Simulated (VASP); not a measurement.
# CaSe (Pm-3m) in VASP: a series of runs, part 2 of 2

VASP 6.6.1. Earlier steps stand in the parts before.

### 3 G0W0 quasiparticle levels, PBE

File POSCAR:

```
CaSe
1.0
    3.6347849166      0.0000000000      0.0000000000
    0.0000000000      3.6347849166      0.0000000000
    0.0000000000      0.0000000000      3.6347849166
Ca Se
1 1
Direct
    0.0000000000      0.0000000000      0.0000000000
    0.5000000000      0.5000000000      0.5000000000
```

File INCAR.step1:

```
SYSTEM = CaSe
PREC = Accurate ; ENCUT = 500
EDIFF = 1E-8 ; ISMEAR = 0
SIGMA = 0.01 ; LREAL = .False.
LASPH = .True. ; NELM = 60
ALGO = Normal ; LWAVE = .True.
LCHARG = .False. ; GGA = PE
```

File INCAR.step2:

```
SYSTEM = CaSe
PREC = Accurate ; ENCUT = 500
EDIFF = 1E-8 ; ISMEAR = 0
SIGMA = 0.01 ; LREAL = .False.
LASPH = .True. ; NELM = 1
ALGO = Exact ; LWAVE = .True.
LCHARG = .False. ; GGA = PE
NBANDS = 117 ; LOPTICS = .True.
ISTART = 1
```

File INCAR.step3:

```
SYSTEM = CaSe
PREC = Accurate ; ENCUT = 500
EDIFF = 1E-8 ; ISMEAR = 0
SIGMA = 0.01 ; LREAL = .False.
LASPH = .True. ; ALGO = EVGW0
LWAVE = .False. ; LCHARG = .False.
GGA = PE ; NELMGW = 1
NBANDS = 117 ; ENCUTGW = 100.0
NOMEGA = 96 ; PRECFOCK = Fast
ISTART = 1 ; NBANDSGW = 16
OMEGAMAX = 20
```

File KPOINTS:

```
Automatic mesh
0
Gamma
  4 4 4
  0 0 0
```

Potentials or basis: VASP PAW PBE potentials, release 64 (Ca_sv_GW, Se_GW).

Run with:

```sh
> cat potpaw_PBE.64/Ca_sv_GW/POTCAR potpaw_PBE.64/Se_GW/POTCAR > POTCAR
> cp INCAR.step1 INCAR
> mpirun -np 1 vasp_std > vasp.out
> cp INCAR.step2 INCAR
> mpirun -np 1 vasp_std > vasp.out
> cp INCAR.step3 INCAR
> mpirun -np 1 vasp_std > vasp.out
```

OUTCAR:

```text
SYSTEM = CaSe
   PREC = Accurate
   ENCUT = 500
   EDIFF = 1E-8
   ISMEAR = 0
   LREAL = .False.
   LASPH = .True.
   GGA = PE
   NELMGW = 1
   ENCUTGW = 100.0
   PRECFOCK = Fast
   ISTART = 1

 ion  position               nearest neighbor table
   1  0.000  0.000  0.000-   2 3.15   2 3.15   2 3.15   2 3.15   2 3.15   2 3.15   2 3.15   2 3.15

   2  0.500  0.500  0.500-   1 3.15   1 3.15   1 3.15   1 3.15   1 3.15   1 3.15   1 3.15   1 3.15

  LATTYP: Found a simple cubic cell.
 ALAT       =     3.6347849166

  Lattice vectors:

 A1 = (   3.6347849166,   0.0000000000,   0.0000000000)
 A2 = (   0.0000000000,   3.6347849166,   0.0000000000)
 A3 = (   0.0000000000,   0.0000000000,   3.6347849166)

Analysis of symmetry for initial positions (statically):
=====================================================================
 Subroutine PRICEL returns:
 Original cell was already a primitive cell.

 Routine SETGRP: Setting up the symmetry group for a
 simple cubic supercell.

 Subroutine GETGRP returns: Found 48 space group operations
 (whereof 48 operations were pure point group operations)
 out of a pool of 48 trial point group operations.

The static configuration has the point symmetry O_h .

Analysis of symmetry for dynamics (positions and initial velocities):
=====================================================================
 Subroutine PRICEL returns:
 Original cell was already a primitive cell.

 Routine SETGRP: Setting up the symmetry group for a
 simple cubic supercell.

 Subroutine GETGRP returns: Found 48 space group operations
 (whereof 48 operations were pure point group operations)
 out of a pool of 48 trial point group operations.

The dynamic configuration has the point symmetry O_h .

 Subroutine INISYM returns: Found 48 space group operations
 (whereof 48 operations are pure point group operations),
 and found     1 'primitive' translations

----------------------------------------------------------------------------------------

                                     Primitive cell

  volume of cell :      48.0215

  direct lattice vectors                    reciprocal lattice vectors
     3.634784917  0.000000000  0.000000000     0.275119443  0.000000000  0.000000000
     0.000000000  3.634784917  0.000000000     0.000000000  0.275119443  0.000000000
     0.000000000  0.000000000  3.634784917     0.000000000  0.000000000  0.275119443

  length of vectors
     3.634784917  3.634784917  3.634784917     0.275119443  0.275119443  0.275119443

  position of ions in fractional coordinates (direct lattice)
     0.000000000  0.000000000  0.000000000
     0.500000000  0.500000000  0.500000000

  ion indices of the primitive-cell ions
   primitive index   ion index
                 1           1
                 2           2

----------------------------------------------------------------------------------------

 KPOINTS: Automatic mesh

Automatic generation of k-mesh.
 Grid dimensions read from file:
 generate k-points for:    4    4    4

 Generating k-lattice:

  Cartesian coordinates                     Fractional coordinates (reciprocal lattice)
     0.068779861  0.000000000  0.000000000     0.250000000  0.000000000  0.000000000
     0.000000000  0.068779861  0.000000000     0.000000000  0.250000000  0.000000000
     0.000000000  0.000000000  0.068779861     0.000000000  0.000000000  0.250000000

  Length of vectors
     0.068779861  0.068779861  0.068779861

  Shift w.r.t. Gamma in fractional coordinates (k-lattice)
     0.000000000  0.000000000  0.000000000

 Subroutine IBZKPT returns following result:
 ===========================================

 Found     10 irreducible k-points:

 Following reciprocal coordinates:
            Coordinates               Weight
  0.000000  0.000000  0.000000      1.000000
  0.250000  0.000000  0.000000      6.000000
  0.500000  0.000000  0.000000      3.000000
  0.250000  0.250000  0.000000     12.000000
  0.500000  0.250000  0.000000     12.000000
  0.500000  0.500000  0.000000      3.000000
  0.250000  0.250000  0.250000      8.000000
  0.500000  0.250000  0.250000     12.000000
  0.500000  0.500000  0.250000      6.000000
  0.500000  0.500000  0.500000      1.000000
   k-points           NKPTS =     10   k-points in BZ     NKDIM =     64   number of bands    NBANDS=    117
   number of dos      NEDOS =    301   number of ions     NIONS =      2
   total plane-waves  NPLWV =  21952
   dimension x,y,z NGX =    28 NGY =   28 NGZ =   28
   dimension x,y,z NGXF=    56 NGYF=   56 NGZF=   56
   ions per type =               1   1
   NGX,Y,Z   is equivalent  to a cutoff of  12.81, 12.81, 12.81 a.u.
   NGXF,Y,Z  is equivalent  to a cutoff of  25.61, 25.61, 25.61 a.u.
 SYSTEM =  CaSe
   PREC   = accura    normal or accurate (medium, high low for compatibility)
   ISTART =      1    job   : 0-new  1-cont  2-samecut
   ICHARG =      0    charge: 1-file 2-atom 10-const
   ISPIN  =      1    spin polarized calculation?
   LNONCOLLINEAR =      F non collinear calculations
   LSORBIT =      F    spin-orbit coupling
   LASPH  =      T    aspherical Exc in radial PAW
   ENCUT  =  500.0 eV  36.75 Ry    6.06 a.u.   6.63  6.63  6.63*2*pi/ulx,y,z
   NELM   =     60;   NELMIN=  2; NELMDL=  0     # of ELM steps
   EDIFF  = 0.1E-07   stopping-criterion for ELM
   LREAL  =      F    real-space projection
   EDIFFG = 0.1E-06   stopping-criterion for IOM
   NSW    =      0    number of steps for IOM
   IBRION =     -1    ionic relax: 0-MD 1-quasi-New 2-CG
   NFREE  =      0    steps in history (QN), initial steepest desc. (CG)
   ISIF   =      0    stress and relaxation
   ISYM   =      3    0-nonsym 1-usesym 2-fastsym
   POTIM  = 0.5000    time-step for ionic-motion
   TEBEG  =    0.0;   TEEND  =   0.0 temperature during run
   PSTRESS=    0.0 pullay stress
   NELECT =      16.0000    total number of electrons
   NUPDOWN=      -1.0000    fix difference up-down
   EMIN   =  10.00;   EMAX   =-10.00  energy-range for DOS
   EFERMI =   0.00;   METHOD = LEGACY
   ISMEAR =     0;   SIGMA  =   0.01  broadening in eV -4-tet -1-fermi 0-gaus
   EFERMI_NEDOS =   21; number of points for ismear=-14 and -15
   IALGO  =     38    algorithm
   IMIX   =      4    mixing-type and parameters
     AMIX     =   0.40;   BMIX     =  1.00
     AMIX_MAG =   1.60;   BMIX_MAG =  1.00
  volume/ion in A,a.u.               =      24.01       162.03
  Fermi-wavevector in a.u.,A,eV,Ry     =   1.134931  2.144709 17.525233  1.288068
  Thomas-Fermi vector in A             =   2.271635
   LORBIT       =      0    0 simple, 1 ext, 2 COOP (PROOUT), +10 PAW based schemes
   GGA     = PE    functional components
   LHFCALC =     T    Hartree Fock is set to
   PRECFOCK=fast      Normal, Fast or Accurate (Low or Medium for compatibility)
   ENCUT4O =  -1.0   cutoff for four orbital integrals eV
   NKREDX  =     1    reduce k-point grid by
   NKREDY  =     1    reduce k-point grid by
   NKREDZ  =     1    reduce k-point grid by
   AEXX    =    1.0000 exact exchange contribution
   HFSCREEN=    0.0000 screening length (either q_TF or 0.3 A-1)
   HFSCREENC=   0.0000 screening length for correlation (either q_TF or 0.3 A-1)
   ENCUTFOCK=  -1.0 apply spherical cutoff to Coloumb kernel
   IVDW    =     0    specifies the selected vdW correction
   LEPSILON=     F    determine dielectric tensor
   LRPA    =     F    only Hartree local field effects (RPA)
   LRPAFORCE           =     F    calculate RPA forces
   ENCUTGW             = 100.0    cutoff for response function in eV
   ENCUTGWSOFT         =  80.0    soft cutoff for Coulomb kernel in GW response function in eV
   ENCUTLF             =  -1.0    cutoff for local field effects
   NELMGW              =     1    number of iterations in solving QP/BSE equation
   NELMHF              =     1    number of iterations in the inner HF iteration
   NKREDLFX            =     1    NKREDLFY  =   1   NKREDLFZ  =   1
 non-spin polarized calculation
 Gauss-broadening in eV      SIGMA  =   0.01
  energy-cutoff  :      500.00
  volume of cell :       48.02
 maximum number of plane-waves:      1234
 NGX is ok and might be reduce to    28
   NGX = 13   NGY = 13   NGZ = 13
 maximum number of plane-waves:       136
 NGX is ok and might be reduce to    14

 QP shifts <psi_nk| G(iteration)W_0 |psi_nk>: iteration 1
 for sc-GW calculations column KS-energies equals QP-energies in previous step
 and V_xc(KS)=  KS-energies - (<T + V_ion + V_H > + <T+V_H+V_ion>^1  + <V_x>^1)

 k-point   1 :       0.0000    0.0000    0.0000
  band No.  KS-energies  QP-energies   sigma(KS)   V_xc(KS)     V^pw_x(r,r')   Z            occupation Imag(sigma)

      1     -35.7799     -36.9102     -22.7226     -20.7166     -34.4249       0.5634       2.0000       0.5038
      2     -16.7152     -18.1107     -22.0850     -19.9924     -27.9086       0.6669       2.0000       0.1706
      3     -16.7152     -18.1107     -22.0850     -19.9924     -27.9086       0.6669       2.0000       0.1706
      4     -16.7152     -18.1107     -22.0850     -19.9924     -27.9086       0.6669       2.0000       0.1706
      5      -7.4331      -7.9045     -13.0821     -12.3140     -19.7604       0.6137       2.0000       1.0283
      6       4.7262       4.0600     -12.8016     -11.9188     -14.5941       0.7547       2.0000       0.0522
[... 8 lines left out ...]
     15      14.6933      15.7534     -11.4248     -12.8898      -5.7400       0.7236       0.0000      -0.4949
     16      14.6933      15.7534     -11.4248     -12.8898      -5.7400       0.7236       0.0000      -0.4949
[... 164 lines left out ...]
      1     -35.7435     -36.8933     -22.7759     -20.7637     -34.4632       0.5714       2.0000       0.5135
      2     -16.8313     -18.1986     -21.8900     -19.8229     -27.7432       0.6614       2.0000       0.1767
      3     -16.8313     -18.1986     -21.8900     -19.8229     -27.7432       0.6614       2.0000       0.1767
      4     -16.8313     -18.1986     -21.8900     -19.8229     -27.7432       0.6614       2.0000       0.1767
      5      -5.8160      -6.2086     -13.8294     -13.2269     -19.9448       0.6515       2.0000       0.7403
      6       1.8934       1.1971     -11.9060     -10.9395     -14.3791       0.7204       2.0000       0.1078
[... 8 lines left out ...]
     15      11.3385      13.0297     -13.7933     -16.3091      -8.1060       0.6722       0.0000      -0.1739
     16      11.3385      13.0297     -13.7933     -16.3091      -8.1060       0.6722       0.0000      -0.1739
```

Run time: 2 min. Hardware: 1 thread of Intel Xeon Platinum 8488C (Sapphire Rapids), shared host; peak memory 0.48 GiB.

What came out:

```yaml
Quasiparticle_gap: 1.82 eV
Least_direct_quasiparticle_gap: 1.82 eV
Band_gap_of_the_starting_levels_on_the_mesh: 0.74 eV
Least_direct_gap_of_the_starting_levels_on_the_mesh: 0.74 eV
```

Caveat: the k points lie up to 0.43 Å⁻¹ apart; bands, screening cutoff and mesh are small and nothing is extrapolated, so the quasiparticle values aren't converged; the structure was generated, so it needn't be the stable form of CaSe.
